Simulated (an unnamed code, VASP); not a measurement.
## ZrB2 in VASP and in the unnamed code

```
CELL_PARAMETERS angstrom
3.13362 0.00000 0.00000
-1.56681 2.71379 0.00000
0.00000 0.00000 3.48706
ATOMIC_POSITIONS crystal
Zr 0.00000 0.00000 0.00000
B 0.33333 0.66667 0.50000
B 0.66667 0.33333 0.50000
```

Alike in both runs: functional LDA; k mesh 15 × 15 × 10; occupations gaussian, width 0.1 eV; no spin polarisation.

The unnamed code relaxed the structure, and its values are those at the end. VASP's run is a single point on that final structure, the one shown.

|  | VASP | unnamed code |
| --- | --- | --- |
| version | VASP 6.6.1 | unnamed code |
| potentials or method | VASP PAW LDA potentials, release 64 (Zr_sv, B) | scalar-relativistic, plane waves, PAW |
| plane-wave cutoff (eV) | 520 | 420 |
| valence electrons in the cell | 18 | 18 |

The unnamed code gave:

- gap on the k mesh at the Fermi level (eV): none
- pressure (GPa): 0.0

Task: What did VASP give for the same quantities?

Result: gap on the k mesh at the Fermi level (eV): none; pressure (GPa): 0.5.

The unnamed code warns that its potentials were made for another functional, while VASP's fit it. LDA's correlation is that of Perdew and Zunger in VASP and of Perdew and Wang (1992) in the unnamed code. A gap of «none» marks a metal or a gap that the smearing closes.

Cost of the runs:

|  | VASP | unnamed code |
| --- | --- | --- |
| wall time | not given | 4 s |
| run on | 1 core | 4 threads |
| processor | Intel Xeon Platinum 8488C (Sapphire Rapids) | Arm Neoverse V1 |
| launch command | `mpirun -np 1 vasp_std > vasp.out` | `dft run input.yaml --threads 4 --pin off --max-ram 10240MiB --backend cpu --events-out ev --progress --plain --runs-dir out` |

Each run was timed once on a shared host, so it is rough. The unnamed code's time covers its whole relaxation, of 3 steps. The unnamed code was a development build. These times show the scale of the cost.
